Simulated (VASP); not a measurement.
Write the native input for VASP 6.6.1 that does the following.

```yaml
Task: single point
Functional: PBE
Potentials_or_basis: VASP PAW PBE potentials, release 64 (Zr_sv, Si)
Cutoff: 500 eV
k_mesh: 4 × 4 × 4
Occupations: gaussian, width 0.2 eV
Spin: no spin polarisation
Dipole_correction: no
Further_INCAR_settings: ALGO = Normal; EDIFF = 1e-06; NBANDS = 30
```

The structure of ZrSi7 lies in POSCAR:

```
ZrSi7
1.0
   -3.1601836500      3.1601836500      3.1601836500
    3.1601836500     -3.1601836500      3.1601836500
    3.1601836500      3.1601836500     -3.1601836500
Zr Si
1 7
Direct
    0.0000000000      0.0000000000      0.0000000000
    0.0000000000      0.5000000000      0.5000000000
    0.5000000000      0.5000000000      0.0000000000
    0.5000000000      0.0000000000      0.5000000000
    0.0000000000      0.0000000000      0.5000000000
    0.0000000000      0.5000000000      0.0000000000
    0.5000000000      0.0000000000      0.0000000000
    0.5000000000      0.5000000000      0.5000000000
```

The cell was generated, and may not be a known phase.

One way to write it, as run:

INCAR

```
PREC = Accurate ; ENCUT = 500
EDIFF = 1E-6 ; ISMEAR = 0
SIGMA = 0.2 ; LREAL = False
LASPH = True ; NELM = 120
ALGO = Normal ; ISIF = 2
LWAVE = False ; LCHARG = False
GGA = PE ; NBANDS = 30
GGA_COMPAT = False
```

KPOINTS

```
regular mesh
0
Gamma
  4 4 4
```

Potentials or basis: VASP PAW PBE potentials, release 64 (Zr_sv, Si).

Command:

```sh
$ cat potpaw_PBE.64/Zr_sv/POTCAR potpaw_PBE.64/Si/POTCAR > POTCAR
$ mpirun -np 1 vasp_std > vasp.out
```

Results of the run:

| Item | Value |
| --- | --- |
| Pressure | -0.7 GPa |
| Band gap on the k mesh | zero (bands 20 and 21 overlap by 1.01 eV) |

Run time: 32 s on 1 thread of Intel(R) Xeon(R) Processor (Emerald Rapids) (shared host), peak memory 0.24 GiB.
